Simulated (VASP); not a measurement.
# In7GaN8 (P3m1) in VASP: notebook, part 2 of 2

VASP 6.6.1. The steps go on from the part before.

## (3) Single point, PBEsol

File INCAR:

```
SYSTEM = In7GaN8
PREC = Accurate
ENCUT = 520
EDIFF = 1E-7
ISMEAR = 0
SIGMA = 0.1
LREAL = Auto
LASPH = .TRUE.
NELM = 100
ALGO = Normal
ISIF = 2
LWAVE = .FALSE.
LCHARG = .FALSE.
GGA = PS
NBANDS = 86
```

File KPOINTS:

```
regular mesh
0
G
  6 6 6
  0 0 0
```

File POSCAR:

```
In7GaN8
1.0
    0.0000000000      0.0000000000     -5.6438436722
   -6.9858051749      0.0000000029      0.0000000000
    3.4929025900      6.0498847459      0.0000000000
Ga In N
1 7 8
Direct
    0.0011878968      0.6666666667      0.3333333333
    0.0020313871      0.1661129354      0.3322258708
    0.0020313871      0.6677741292      0.8338870646
    0.0020313871      0.1661129354      0.8338870646
    0.5017252878      0.3403505236      0.1701752618
    0.5017252878      0.8298247382      0.1701752618
    0.5020285665      0.3333333333      0.6666666667
    0.5017252878      0.8298247382      0.6596494764
    0.6535428348      0.6666666667      0.3333333333
    0.6202738236      0.1655262255      0.3310524511
    0.6202738236      0.6689475489      0.8344737745
    0.6202738236      0.1655262255      0.8344737745
    0.1164352136      0.3555489013      0.1777744506
    0.1164352136      0.8222255494      0.1777744506
    0.1218435654      0.3333333333      0.6666666667
    0.1164352136      0.8222255494      0.6444510987
```

Potentials or basis: VASP PAW PBE potentials, release 64 (Ga_d, In_d, N).

Launch:

```sh
cat potpaw_PBE.64/Ga_d/POTCAR potpaw_PBE.64/In_d/POTCAR potpaw_PBE.64/N/POTCAR > POTCAR
mpirun -np 1 vasp_std > vasp.out
```

OUTCAR:

```text
SYSTEM = In7GaN8
   PREC = Accurate
   ENCUT = 520
   EDIFF = 1E-7
   ISMEAR = 0
   LREAL = Auto
   LASPH = .TRUE.
   NELM = 100
   ISIF = 2
   GGA = PS

 ion  position               nearest neighbor table
   1  0.001  0.667  0.333-   9 1.96  13 1.99  16 1.99  14 1.99   6 3.44   5 3.44   8 3.44   6 3.45
                             5 3.45   8 3.45
   2  0.002  0.166  0.332-  15 2.13  10 2.15  14 2.18  13 2.18   7 3.47   7 3.47   6 3.48   5 3.48
                             6 3.48   5 3.48   3 3.48   4 3.48   3 3.50   4 3.50
   3  0.002  0.668  0.834-  15 2.13  11 2.15  14 2.18  16 2.18   7 3.47   7 3.47   6 3.48   8 3.48
                             6 3.48   8 3.48   2 3.48   4 3.48   2 3.50   4 3.50
[... 2339 lines left out ...]
  external PRESSURE =       1.7419380 kB  Pullay stress =       0.0000000 kB

 VOLUME and BASIS-vectors are now :
 -----------------------------------------------------------------------------
  energy-cutoff  :      520.00
  volume of cell :      238.53
      direct lattice vectors                 reciprocal lattice vectors
     0.000000000  0.000000000 -5.643843672     0.000000000  0.000000000 -0.177184213
    -6.985805175  0.000000003  0.000000000    -0.143147422  0.082646203  0.000000000
     3.492902590  6.049884746  0.000000000     0.000000000  0.165292405  0.000000000

 POSITION                                       TOTAL-FORCE (eV/Angst)
 -----------------------------------------------------------------------------------
     -3.49290      2.01663     -0.00670        -0.000000      0.000000      0.003751
      0.00000      2.00993     -0.01146         0.000000      0.004877      0.004910
     -1.75225      5.04492     -0.01146         0.004224     -0.002439      0.004910
      1.75225      5.04492     -0.01146        -0.004224     -0.002439      0.004910
     -1.78322      1.02954     -2.83166         0.011552     -0.006670      0.002165
     -5.20259      1.02954     -2.83166        -0.011552     -0.006670      0.002165
[... 8 lines left out ...]
      0.00000      4.03326     -0.68767        -0.000000      0.000000     -0.004300
     -3.49290      3.89885     -0.65714        -0.000000     -0.020619      0.005459
 -----------------------------------------------------------------------------------
    total drift:                                0.000012      0.000021      0.059513

  FREE ENERGIE OF THE ION-ELECTRON SYSTEM (eV)
  ---------------------------------------------------
  free  energy   TOTEN  =       -93.9194364475 eV

  energy  without entropy=      -93.9181842302  energy(sigma->0) =      -93.91881034
```

stdout:

```text
POSCAR found type information on POSCAR GaInN
 POSCAR found :  3 types and      16 ions
 scaLAPACK will be used
 -----------------------------------------------------------------------------
|                                                                             |
|                                                                             |
|     You enforced a specific xc type in the INCAR file but a different       |
|     I HOPE YOU KNOW WHAT YOU ARE DOING!                                     |
|                                                                             |
 -----------------------------------------------------------------------------

 LDA part: xc-table for (Slater+PW92), standard interpolation
 POSCAR, INCAR and KPOINTS ok, starting setup
 FFT: planning ... GRIDC
 FFT: planning ... GRID_SOFT
 FFT: planning ... GRID
 WAVECAR not read
 entering main loop
```

Wall time 19 min (1 thread of Intel Xeon Platinum 8559C (Emerald Rapids), shared host); peak memory 0.6 GiB.

Results:

* Free energy: -93.9194 eV
* Pressure: 0.2 GPa
* Largest force: 0.033 eV/Å
* Band gap on the k mesh: zero (filled and empty bands touch)

Forces in eV/Å, atoms in the order of the input:
```
Ga   0.000  0.000  0.004
In   0.000  0.005  0.005
In   0.004 -0.002  0.005
In  -0.004 -0.002  0.005
In   0.012 -0.007  0.002
In  -0.012 -0.007  0.002
In   0.000  0.000 -0.005
In   0.000  0.013  0.002
N    0.000  0.000 -0.033
N    0.000 -0.001  0.000
N   -0.001  0.001  0.000
N    0.001  0.001  0.000
N   -0.018  0.010  0.005
N    0.018  0.010  0.005
N    0.000  0.000 -0.004
N    0.000 -0.021  0.005
```

Levels at points of the mesh, in eV from the Fermi level:
```csv
k point,band 69,band 70,band 71,band 72,band 73,band 74,band 75,band 76
"(0.00, 0.00, 0.00)",-0.86,-0.21,-0.11,-0.06,-0.06,2.70,3.73,3.73
"(0.50, 0.00, 0.00)",-0.59,-0.59,-0.46,-0.46,2.19,2.44,3.18,3.37
"(0.00, 0.50, 0.00)",-0.70,-0.66,-0.56,-0.43,2.29,2.43,4.16,4.46
"(0.50, 0.50, 0.00)",-1.33,-1.10,-1.08,-1.03,3.19,3.47,3.53,3.76
```

Caveat: semilocal functionals underestimate gaps, so a narrow gap can read as zero; the PAW data sets were made with another functional, which shifts forces and pressure a little; spin-orbit coupling is left out, which moves the levels of the heavy elements.
